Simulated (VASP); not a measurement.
A run of VASP 6.6.1 is set up as follows.

The input INCAR:

```
PREC = Accurate ; ENCUT = 520
EDIFF = 1E-6 ; ISMEAR = -1
SIGMA = 0.1 ; LREAL = False
LASPH = True ; NELM = 100
ALGO = Normal ; ISIF = 2
LWAVE = False ; LCHARG = False
GGA = CA ; NBANDS = 18
```

The input KPOINTS:

```
Automatic mesh
0
Gamma
  10 10 13
```

POSCAR

```
Re
1.0
    4.3755379936      0.0000000000      0.0000000000
   -2.1877689968      3.7893270577      0.0000000000
    0.0000000000      0.0000000000      2.7393927265
Re
3
Direct
    0.0000000000      0.0000000000      0.0000000000
    0.3333333333      0.6666666667      0.5000000000
    0.6666666667      0.3333333333      0.5000000000
```

Potentials or basis: VASP PAW LDA potentials, release 64 (Re).

Launch:

```sh
$ cat potpaw_LDA.64/Re/POTCAR > POTCAR
$ mpirun -np 1 vasp_std > vasp.out
```

Estimate the pressure.

-13.2 GPa.

Estimate the band gap on the k mesh.

zero (an odd number of electrons rules out a gap without spin polarisation).

Stress tensor (GPa, compression positive):
```
-13.92   0.00   0.00
  0.00 -13.92   0.00
  0.00   0.00 -11.83
```

Caveat: the cell stands under tension; spin-orbit coupling is left out, which moves the levels of the heavy elements.

The LDA single point behind this (3 atoms in its input) needed 54 s on one MPI rank of Intel Xeon 8481C. The host was shared, so the time is rough.
